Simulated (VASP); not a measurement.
# Pt (Fd-3m) in VASP: further runs, part 2 of 2

VASP 6.6.1. The steps go on from the part before.

## (3) Single point, PBE, collinear spin (21.18 Å³/atom)

This run uses another cell than the first one, of 21.18 Å³/atom.

Input file INCAR:

```
PREC = Accurate ; ENCUT = 500
EDIFF = 1E-6 ; ISMEAR = -1
SIGMA = 0.05 ; LREAL = False
LASPH = True ; NELM = 200
ALGO = Normal ; ISIF = 2
LWAVE = False ; LCHARG = False
ISPIN = 2 ; MAGMOM = 0.194 0.194
LORBIT = 11 ; LMAXMIX = 4
GGA = PE ; NBANDS = 21
GGA_COMPAT = False
```

Input file KPOINTS:

```
regular mesh
0
Gamma
  15 15 15
```

Input file POSCAR:

```
Pt
1.0
    0.0000000000      2.7669991574      2.7669991574
    2.7669991574      0.0000000000      2.7669991574
    2.7669991574      2.7669991574      0.0000000000
Pt
2
Direct
    0.1250000000      0.1250000000      0.1250000000
    0.8750000000      0.8750000000      0.8750000000
```

Potentials or basis: VASP PAW PBE potentials, release 64 (Pt).

On the command line:

```sh
cat potpaw_PBE.64/Pt/POTCAR > POTCAR
mpirun -np 1 vasp_std > vasp.out
```

Wall time 3.9 min (1 thread of Oxide Virtual Turin-like, shared host); peak memory 0.25 GiB.

Results (log left out):

| Quantity | Value |
| --- | --- |
| Free energy | -9.7694 eV |
| Pressure | 19.9 GPa |
| Band gap on the k mesh | zero (filled and empty bands overlap) |
| Net moment | 0.00 μB per cell |
| Valence electrons inside the program's atomic spheres | Pt 9.46 |

Levels at points of the mesh, in eV from the Fermi level:
Spin up:
```
           k point  band 7  band 8  band 9  band 10  band 11  band 12  band 13  band 14
(0.00, 0.00, 0.00)   -2.25   -2.25   -2.25    -0.07    -0.07    10.92    11.04    12.49
```
Spin down:
```tsv
k point	band 6	band 7	band 8	band 9	band 10	band 11	band 12	band 13	band 14	band 15
(0.00, 0.00, 0.00)	-5.09	-2.24	-2.24	-2.24	-0.06	-0.06	10.92	11.05	12.49	12.49
```

Caveat: the cell stands under pressure; spin-orbit coupling is left out, which moves the levels of the heavy elements.

## (4) Single point, PBE, collinear spin (23.11 Å³/atom)

This run uses another cell than the first one, of 23.11 Å³/atom.

Input file INCAR:

```
SYSTEM = Pt
  PREC = Accurate
  ENCUT = 500
  EDIFF = 1E-6
  ISMEAR = -1
  SIGMA = 0.05
  LREAL = .FALSE.
  LASPH = .TRUE.
  NELM = 200
  ALGO = Normal
  ISIF = 2
  LWAVE = .FALSE.
  LCHARG = .FALSE.
  ISPIN = 2
  MAGMOM = 0.194 0.194
  LORBIT = 11
  LMAXMIX = 4
  GGA = PE
  NBANDS = 21
  GGA_COMPAT = .FALSE.
```

Input file KPOINTS:

```
regular mesh
0
G
  15 15 15
  0 0 0
```

Input file POSCAR:

```
Pt
1.0
    0.0000000000      2.8484277877      2.8484277877
    2.8484277877      0.0000000000      2.8484277877
    2.8484277877      2.8484277877      0.0000000000
Pt
2
Direct
    0.1250000000      0.1250000000      0.1250000000
    0.8750000000      0.8750000000      0.8750000000
```

On the command line:

```sh
cat potpaw_PBE.64/Pt/POTCAR > POTCAR
mpirun -np 1 vasp_std > vasp.out
```

Wall time 5.1 min (1 thread of Oxide Virtual Turin-like, shared host); peak memory 0.26 GiB.

Results (log left out):

* Free energy: -10.0526 eV
* Pressure: 4.8 GPa
* Band gap on the k mesh: zero (filled and empty bands overlap)
* Net moment: 0.00 μB per cell
* Valence electrons inside the program's atomic spheres: Pt 9.26

Levels at points of the mesh, in eV from the Fermi level:
Spin up:
```
           k point  band 7  band 8  band 9  band 10  band 11  band 12  band 13  band 14
(0.00, 0.00, 0.00)   -1.96   -1.96   -1.96    -0.09    -0.09    10.64    10.68    11.86
```
Spin down:
| k point | band 7 | band 8 | band 9 | band 10 | band 11 | band 12 | band 13 | band 14 |
| --- | --- | --- | --- | --- | --- | --- | --- | --- |
| (0.00, 0.00, 0.00) | -1.95 | -1.95 | -1.95 | -0.09 | -0.09 | 10.64 | 10.68 | 11.86 |

Caveat: the cell stands under pressure; spin-orbit coupling is left out, which moves the levels of the heavy elements.

## (5) Single point, PBE, collinear spin (26.00 Å³/atom)

This run uses another cell than the first one, of 26.00 Å³/atom.

Input file INCAR:

```
  ALGO = Normal
  EDIFF = 1E-6
  ENCUT = 500
  GGA = PE
  GGA_COMPAT = F
  ISIF = 2
  ISMEAR = -1
  ISPIN = 2
  LASPH = T
  LCHARG = T
  LELF = T
  LMAXMIX = 4
  LORBIT = 11
  LREAL = F
  LVHAR = T
  LWAVE = F
  MAGMOM = 0.194 0.194
  NBANDS = 21
  NELM = 200
  PREC = Accurate
  SIGMA = 0.05
```

Input file KPOINTS:

```
k-points
0
Gamma
  15 15 15
```

Input file POSCAR:

```
Pt
1.0
    0.0000000000      2.9624842811      2.9624842811
    2.9624842811      0.0000000000      2.9624842811
    2.9624842811      2.9624842811      0.0000000000
Pt
2
Direct
    0.1250000000      0.1250000000      0.1250000000
    0.8750000000      0.8750000000      0.8750000000
```

Potentials or basis: VASP PAW PBE potentials, release 64 (Pt).

On the command line:

```sh
cat potpaw_PBE.64/Pt/POTCAR > POTCAR
mpirun -np 1 vasp_std > vasp.out
```

OUTCAR:

```text
EDIFF = 1E-6
   ENCUT = 500
   GGA = PE
   ISIF = 2
   ISMEAR = -1
   ISPIN = 2
   LASPH = T
   LORBIT = 11
   LREAL = F
   NELM = 200
   PREC = Accurate

 ion  position               nearest neighbor table
   1  0.125  0.125  0.125-   2 2.57   2 2.57   2 2.57   2 2.57
   2  0.875  0.875  0.875-   1 2.57   1 2.57   1 2.57   1 2.57

  LATTYP: Found a face centered cubic cell.
 ALAT       =     5.9249685622

  Lattice vectors:

 A1 = (   0.0000000000,   2.9624842811,   2.9624842811)
 A2 = (   2.9624842811,   0.0000000000,   2.9624842811)
 A3 = (   2.9624842811,   2.9624842811,   0.0000000000)
[... 1369 lines left out ...]

 VOLUME and BASIS-vectors are now :
 -----------------------------------------------------------------------------
  energy-cutoff  :      500.00
  volume of cell :       52.00
      direct lattice vectors                 reciprocal lattice vectors
     0.000000000  2.962484281  2.962484281    -0.168777267  0.168777267  0.168777267
     2.962484281  0.000000000  2.962484281     0.168777267 -0.168777267  0.168777267
     2.962484281  2.962484281  0.000000000     0.168777267  0.168777267 -0.168777267

 POSITION                                       TOTAL-FORCE (eV/Angst)
 -----------------------------------------------------------------------------------
      0.74062      0.74062      0.74062        -0.000000     -0.000000     -0.000000
      5.18435      5.18435      5.18435         0.000000      0.000000      0.000000
 -----------------------------------------------------------------------------------
    total drift:                                0.000000      0.000000     -0.000000

  FREE ENERGIE OF THE ION-ELECTRON SYSTEM (eV)
  ---------------------------------------------------
  free  energy   TOTEN  =        -9.9799535864 eV

  energy  without entropy=       -9.9269355010  energy(sigma->0) =       -9.95344454

 total charge

# of ion       s       p       d       tot
------------------------------------------
    1        0.698   0.389   7.967   9.054
    2        0.698   0.389   7.967   9.054
--------------------------------------------------
tot          1.395   0.779  15.934  18.108

 magnetization (x)

# of ion       s       p       d       tot
------------------------------------------
    1       -0.000   0.000   0.002   0.002
    2       -0.000   0.000   0.002   0.002
--------------------------------------------------
tot         -0.000   0.000   0.004   0.004
```

stdout:

```text
POSCAR found type information on POSCAR Pt
 POSCAR found :  1 types and       2 ions
 scaLAPACK will be used
 LDA part: xc-table for (Slater+PW92), standard interpolation
 POSCAR, INCAR and KPOINTS ok, starting setup
 FFT: planning ... GRIDC
 FFT: planning ... GRID_SOFT
 FFT: planning ... GRID
 WAVECAR not read
 entering main loop
```

Run time: 6.3 min. Hardware: 1 thread of Oxide Virtual Turin-like, shared host; peak memory 0.29 GiB.

What came out:

| Item | Value |
| --- | --- |
| Free energy | -9.9800 eV |
| Pressure | -7.4 GPa |
| Band gap on the k mesh | zero (filled and empty bands overlap) |
| Net moment | 0.00 μB per cell |
| Valence electrons inside the program's atomic spheres | Pt 9.05 |

Levels at points of the mesh, in eV from the Fermi level:
Spin up:
| k point | band 6 | band 7 | band 8 | band 9 | band 10 | band 11 | band 12 | band 13 | band 14 | band 15 |
| --- | --- | --- | --- | --- | --- | --- | --- | --- | --- | --- |
| (0.00, 0.00, 0.00) | -3.83 | -1.61 | -1.61 | -1.61 | -0.11 | -0.11 | 9.94 | 10.35 | 10.91 | 10.91 |
Spin down:
```csv
k point,band 8,band 9,band 10,band 11,band 12,band 13
"(0.00, 0.00, 0.00)",-1.61,-1.61,-0.11,-0.11,9.94,10.35
```

Caveat: the cell stands under tension; spin-orbit coupling is left out, which moves the levels of the heavy elements.

## (6) The runs side by side

| spin | cell | k mesh | smearing | gap on the mesh (eV) | pressure (GPa) | moment (μB) |
| --- | --- | --- | --- | --- | --- | --- |
| non-collinear, zero start, SOC | a = 4.087 Å, angles 60.0°, 2 atoms | 9 × 9 × 9 | fermi-dirac 0.1 eV | - | -0.4 | 0.00 |
| collinear | a = 3.913 Å, angles 60.0°, 2 atoms | 15 × 15 × 15 | fermi-dirac 0.05 eV | none | 19.9 | 0.00 |
| collinear | a = 4.028 Å, angles 60.0°, 2 atoms | 15 × 15 × 15 | fermi-dirac 0.05 eV | none | 4.8 | 0.00 |
| collinear | a = 4.190 Å, angles 60.0°, 2 atoms | 15 × 15 × 15 | fermi-dirac 0.05 eV | none | -7.4 | 0.00 |

Alike in all rows: task single point; level PBE; potentials or basis VASP PAW PBE potentials, release 64 (Pt); cutoff (eV) 500.

Caveats: spin-orbit coupling is left out, which moves the levels of the heavy elements (at least some runs); the cell stands under pressure (at least some runs); the cell stands under tension (at least some runs).

Total energies depend on the potentials used, so only differences within one code and one set of settings carry meaning.
